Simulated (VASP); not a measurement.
Write the native input for VASP 6.6.1 that does the following.

| Quantity | Value |
| --- | --- |
| Task | single point |
| Functional | HSE06 |
| Potentials or basis | VASP PAW PBE potentials, release 64 (C) |
| Cutoff | 520 eV |
| k mesh | 8 × 8 × 8 |
| Occupations | gaussian, width 0.01 eV |
| Spin | no spin polarisation |
| Dipole correction | no |
| Grid for exact exchange (PRECFOCK) | Normal |
| Further INCAR settings | ALGO = Normal; EDIFF = 1e-07; NBANDS = 11 |
| Share of exact exchange | 0.25 |
| Screening parameter | 0.2079 1/Å |

Crystal: C.

```
CELL_PARAMETERS angstrom
0.00000 1.85133 1.76520
1.85133 0.00000 1.76520
1.85133 1.85133 0.00000
ATOMIC_POSITIONS crystal
C 0.00000 0.00000 0.00000
C 0.25000 0.25000 0.25000
```

This cell differs from its parent crystal: epitaxial xy strain +4.0%.

The input as run:

POSCAR

```
C
1.0
    0.0000000000      1.8513291082      1.7651985347
    1.8513291082      0.0000000000      1.7651985347
    1.8513291082      1.8513291082      0.0000000000
C
2
Direct
    0.0000000000      0.0000000000      0.0000000000
    0.2500000000      0.2500000000      0.2500000000
```

INCAR.step1

```
PREC     = Accurate       # precision mode
ENCUT    = 520            # plane-wave cutoff, eV
EDIFF    = 1E-5           # SCF threshold, eV
ISMEAR   = 0              # smearing method
SIGMA    = 0.01           # smearing width, eV
LREAL    = F              # projectors in reciprocal space
LASPH    = T              # aspherical terms in the spheres
NELM     = 100            # most SCF steps
ALGO     = Normal         # electronic algorithm
ISIF     = 2              # what is computed and relaxed
LWAVE    = T              # write WAVECAR
LCHARG   = F              # write CHGCAR
NBANDS   = 11             # bands
GGA      = PE             # functional
```

INCAR.step2

```
PREC     = Accurate       # precision mode
ENCUT    = 520            # plane-wave cutoff, eV
EDIFF    = 1E-7           # SCF threshold, eV
ISMEAR   = 0              # smearing method
SIGMA    = 0.01           # smearing width, eV
LREAL    = F              # projectors in reciprocal space
LASPH    = T              # aspherical terms in the spheres
NELM     = 100            # most SCF steps
ALGO     = Normal         # electronic algorithm
ISIF     = 2              # what is computed and relaxed
LWAVE    = F              # write WAVECAR
LCHARG   = F              # write CHGCAR
GGA      = PE             # functional
LHFCALC  = T              # exact exchange
HFSCREEN = 0.2079         # screening, 1/A
PRECFOCK = Normal       
NBANDS   = 11             # bands
ISTART   = 1
```

KPOINTS

```
Automatic mesh
0
Gamma
  8 8 8
```

Potentials or basis: VASP PAW PBE potentials, release 64 (C).

The run is started by

```sh
$ cat potpaw_PBE.64/C/POTCAR > POTCAR
$ cp INCAR.step1 INCAR
$ mpirun -np 1 vasp_std > vasp.out
$ cp INCAR.step2 INCAR
$ mpirun -np 1 vasp_std > vasp.out
```

Results of the run:

- Pressure: -32.7 GPa
- Band gap on the k mesh: 3.92 eV (least direct gap 5.95 eV)

Caveat: the cell differs from its parent crystal (epitaxial xy strain +4.0%); the stress differs along the axes, from -46 to -5 GPa; the PAW data sets were made with another functional, which shifts forces and pressure a little.

Wall time 15 min on 1 thread of AMD EPYC 9R45 96-Core Processor (Zen 5), on a shared host, peak memory 0.2 GiB.
